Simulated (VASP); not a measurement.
Here is a VASP 6.6.1 calculation.

Contents of INCAR:

```
PREC = Accurate
ENCUT = 500
EDIFF = 1E-6
ISMEAR = 0
SIGMA = 0.1
LREAL = F
LASPH = T
NELM = 120
ALGO = Normal
ISIF = 2
LWAVE = F
LCHARG = F
GGA = PE
NBANDS = 14
GGA_COMPAT = F
```

Contents of KPOINTS:

```
Automatic mesh
0
Gamma
  6 6 6
```

Contents of POSCAR:

```
TaAl
1.0
    0.0000000000      2.6403172004      2.6403172004
    2.6403172004      0.0000000000      2.6403172004
    2.6403172004      2.6403172004      0.0000000000
Ta Al
1 1
Direct
    0.0000000000      0.0000000000      0.0000000000
    0.5000000000      0.5000000000      0.5000000000
```

Potentials or basis: VASP PAW PBE potentials, release 64 (Ta_pv, Al).

Command:

```console
$ cat potpaw_PBE.64/Ta_pv/POTCAR potpaw_PBE.64/Al/POTCAR > POTCAR
$ mpirun -np 1 vasp_std > vasp.out
```

Problem. Estimate the pressure.

Solution. 0.3 GPa.

Problem. Predict the band gap on the k mesh.

Solution. Zero (bands 7 and 8 overlap by 1.52 eV).

Caveat: spin-orbit coupling is left out, which moves the levels of the heavy elements.

The PBE single point behind this (2 atoms in its input) took 6.7 s of wall time on one MPI rank of Intel Xeon 8481C. The host was shared with other jobs, which can slow a run.
